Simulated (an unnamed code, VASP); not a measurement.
One calculation of MoS2, two programs

```
Mo S
1.0
     3.14140    0.00000    0.00000
    -1.57070    2.72053    0.00000
     0.00000    0.00000   12.58138
Mo S
2 4
Direct
  0.33333 0.66667 0.25000
  0.66667 0.33333 0.75000
  0.33333 0.66667 0.62608
  0.66667 0.33333 0.12608
  0.33333 0.66667 0.87392
  0.66667 0.33333 0.37392
```

Alike in both runs: task single point; functional PBEsol; k mesh 12 × 12 × 2; occupations gaussian, width 0.02 eV; no spin polarisation.

```csv
,VASP,unnamed code
version,VASP 6.6.1,unnamed code
potentials or method,"VASP PAW PBE potentials, release 64 (Mo_sv, S)","scalar-relativistic, plane waves, PAW"
plane-wave cutoff (eV),500,420
valence electrons in the cell,52,52
```

The unnamed code gave:

- gap on the k mesh at the Fermi level (eV): 0.98
- least direct gap on the mesh (eV): 1.74
- pressure (GPa): 0.0

Question: Estimate VASP's values.

Answer: gap on the k mesh at the Fermi level (eV): 1.00; least direct gap on the mesh (eV): 1.75; pressure (GPa): 0.0.

VASP's potentials were made for PBE, not for PBEsol. With one functional, cell and mesh, what is left measures potentials, basis and numerics.

Time and hardware:

- unnamed code: 15 s of wall time on 2 threads of an Intel Xeon at 2.5 GHz (Skylake/Cascade Lake), started by `dft run input.yaml --threads 2 --pin off --max-ram 5120MiB --backend cpu --events-out ev --progress --plain --runs-dir out`.

Each run was timed once on a host shared with other jobs, which can slow it. A run may also have computed things that aren't shown. The unnamed code was a development build. These times show the scale of the cost.
